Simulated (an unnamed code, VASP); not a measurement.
Two plane-wave programs on MgO

File POSCAR:

```
MgO
1.0
    0.0000000000      2.1257550000      2.1257550000
    2.1257550000      0.0000000000      2.1257550000
    2.1257550000      2.1257550000      0.0000000000
Mg O
1 1
Direct
    0.0000000000      0.0000000000      0.0000000000
    0.5000000000      0.5000000000      0.5000000000
```

Contents of INCAR.step1:

```
PREC     = Accurate       # precision mode
ENCUT    = 660            # plane-wave cutoff, eV
ISMEAR   = -1             # smearing method
SIGMA    = 0.1            # smearing width, eV
LREAL    = False          # projectors in reciprocal space
LASPH    = True           # aspherical terms in the spheres
NELM     = 120            # most SCF steps
NBANDS   = 11             # bands
GGA      = PE             # functional
ALGO     = Normal         # electronic algorithm
EDIFF    = 1E-5           # SCF threshold, eV
LWAVE    = True           # write WAVECAR
LCHARG   = False          # write CHGCAR
GGA_COMPAT= False
```

File INCAR.step2:

```
PREC     = Accurate       # precision mode
ENCUT    = 660            # plane-wave cutoff, eV
EDIFF    = 1E-6           # SCF threshold, eV
ISMEAR   = -1             # smearing method
SIGMA    = 0.1            # smearing width, eV
LREAL    = False          # projectors in reciprocal space
LASPH    = True           # aspherical terms in the spheres
NELM     = 120            # most SCF steps
ALGO     = Normal         # electronic algorithm
ISIF     = 2              # what is computed and relaxed
LWAVE    = False          # write WAVECAR
LCHARG   = False          # write CHGCAR
METAGGA  = R2SCAN         # meta-GGA
LMIXTAU  = True         
NBANDS   = 11             # bands
ISTART   = 1            
GGA_COMPAT= False
```

KPOINTS

```
Automatic mesh
0
Gamma
  10 10 10
```

Input for the unnamed code:

```yaml
crystal:
  lattice:
    - [0.0, 2.125755, 2.125755]
    - [2.125755, 0.0, 2.125755]
    - [2.125755, 2.125755, 0.0]
  atoms:
    - { symbol: Mg, position: [0.0, 0.0, 0.0] }
    - { symbol: O, position: [0.5, 0.5, 0.5] }
  symmetry: { tolerance: 0.0003 }
kpoints:
  mp_grid: { grid: [10, 10, 10], shift: [0, 0, 0] }
  band_path:
    path:
      - [0.375, 0.375, 0.75]
      - [0.0, 0.0, 0.0]
      - [0.5, 0.5, 0.5]
      - [0.5, 0.25, 0.75]
      - [0.5, 0.0, 0.5]
    npoints: 13
magnetization:
  spin_polarized: false
scf:
  occupations: { method: fermi_dirac }
  lower_state_search: "off"
  max_iter: 200
hamiltonian:
  pseudopotentials: { kind: paw }
  xc: r2scan
basis:
  ecutwfc: 500
  fft_grid_basis: typed
output:
  forces: true
  stress: true
  eigenvalues: true
  bader: true
  populations: true
  elf: true
  write_potential: true
  volumetric_format: npy
  dos:
    e_range: [-12, 8]
    de: 0.05
    projected: { site_lists: { Mg: [Mg], O: [O] } }
checkpoint:
  read: saved_state
```

Alike in both runs: task single point; functional r2SCAN; k mesh 10 × 10 × 10; no spin polarisation.

|  | VASP | unnamed code |
| --- | --- | --- |
| version | VASP 6.6.1 | unnamed code |
| potentials or method | VASP PAW PBE potentials, release 64 (Mg, O) | PAW plane waves |
| plane-wave cutoff (eV) | 660 | 500 |
| occupations | fermi-dirac, width 0.1 eV | fermi-dirac |
| valence electrons in the cell | 8 | 16 |

The unnamed code gave:

* gap on the k mesh at the Fermi level (eV): 5.35
* pressure (GPa): -5.2

**Question.** Which values does VASP return?

**Answer.** gap on the k mesh at the Fermi level (eV): 5.33; pressure (GPa): -6.6.

VASP's potentials were made for PBE, not for r2SCAN. VASP's potentials hold 8 valence electrons a cell and the unnamed code's 16, so a difference there can come from the potentials and not from the codes.
